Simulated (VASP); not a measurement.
TiTe:

```
CELL_PARAMETERS angstrom
0.00000 3.05007 3.05007
3.05007 0.00000 3.05007
3.05007 3.05007 0.00000
ATOMIC_POSITIONS crystal
Ti 0.50000 0.50000 0.50000
Te 0.00000 0.00000 0.00000
```

Base run:

- Program: VASP 6.6.1
- Functional: PBE
- Potentials or basis: VASP PAW PBE potentials, release 64 (Ti_sv, Te)
- Cutoff: 500 eV
- k mesh: 8 × 8 × 8
- Occupations: fermi-dirac, width 0.05 eV
- Spin: no spin polarisation

Its results: band gap on the k mesh zero (bands 9 and 10 overlap by 0.73 eV); pressure -10.6 GPa.

**Question.** The run is repeated on the same cell with these changes: functional from PBE to r2SCAN; cutoff from 500 eV to 550 eV. What comes out?

**Answer.** Band gap on the k mesh zero (bands 9 and 10 overlap by 0.76 eV); pressure -11.3 GPa.

Caveats: the cell stands under tension; spin-orbit coupling is left out, which moves the levels of the heavy elements; the PAW data sets were made with another functional, which shifts forces and pressure a little (at least some runs).

Wall times with 2 atoms in the input: PBE single point, 34 s on one MPI rank of Intel Xeon 8481C; r2SCAN single point, 3.3 min on one MPI rank of Intel Xeon (Emerald Rapids). Launch command: `mpirun -np 1 vasp_std > vasp.out`. Each time covers all that its run computed. The hosts were shared, so the times are rough.
